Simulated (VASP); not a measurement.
Input of a VASP 6.6.1 run:

Contents of INCAR:

```
PREC = Accurate
ENCUT = 600
EDIFF = 1E-8
ISMEAR = -1
SIGMA = 0.05
LREAL = False
LASPH = True
NELM = 100
ALGO = Normal
ISIF = 3
LWAVE = False
LCHARG = True
GGA = PS
NBANDS = 16
IBRION = 6
NFREE = 2
POTIM = 0.015
NSW = 1
```

File KPOINTS:

```
Automatic mesh
0
Gamma
  7 7 6
```

File POSCAR:

```
ZrB2
1.0
    3.1700000000      0.0000000000      0.0000000000
   -1.5850000000      2.7453005300      0.0000000000
    0.0000000000      0.0000000000      3.5330000000
Zr B
1 2
Direct
    0.0000000000      0.0000000000      0.0000000000
    0.6666666667      0.3333333333      0.5000000000
    0.3333333333      0.6666666667      0.5000000000
```

Potentials or basis: VASP PAW PBE potentials, release 64 (Zr_sv, B).

Launch:

```bash
$ cat potpaw_PBE.64/Zr_sv/POTCAR potpaw_PBE.64/B/POTCAR > POTCAR
$ mpirun -np 1 vasp_std > vasp.out
```

**Question.** What does it give for the Voigt bulk modulus?

**Answer.** 236 GPa.

**Question.** Estimate the highest phonon frequency at Γ, LO-TO splitting left out.

**Answer.** 757 cm⁻¹.

Elastic tensor in Voigt notation (GPa, in the Cartesian axes of the cell as first typed):
```
564  48 118   0   0   0
 48 564 118   0   0   0
118 118 426   0   0   0
  0   0   0 252   0   0
  0   0   0   0 252   0
  0   0   0   0   0 258
```

On the elastic constants: the pressures along x, y and z are −3.4, −3.4 and −4.4 GPa, from OUTCAR's first "in kB" line. VASP's IBRION = 6 tables leave the pressure out of the nine constants of the upper-left block (C11, C12, …, C33). This is a convention, and it matters only for a stressed cell: the moduli and the test of stability need the slopes of stress against strain, which include it. So each of those nine had the mean of the pressures along its two axes added, and the others, such as C44, are unchanged. For a stress that isn't hydrostatic this is approximate, and the constants may still be off by about 0.99 GPa. That makes C11 564 GPa in place of 568, and the Voigt bulk modulus 236 GPa in place of 240.

Caveat: the cell is under stress, which shifts elastic constants; the PAW data sets were made with another functional, which shifts forces and pressure a little.

The PBEsol elastic-constant run behind this (3 atoms in its input) took 8.2 min (wall time) on one MPI rank of Intel Xeon 6975P-C. The host was shared with other jobs, which can slow a run.
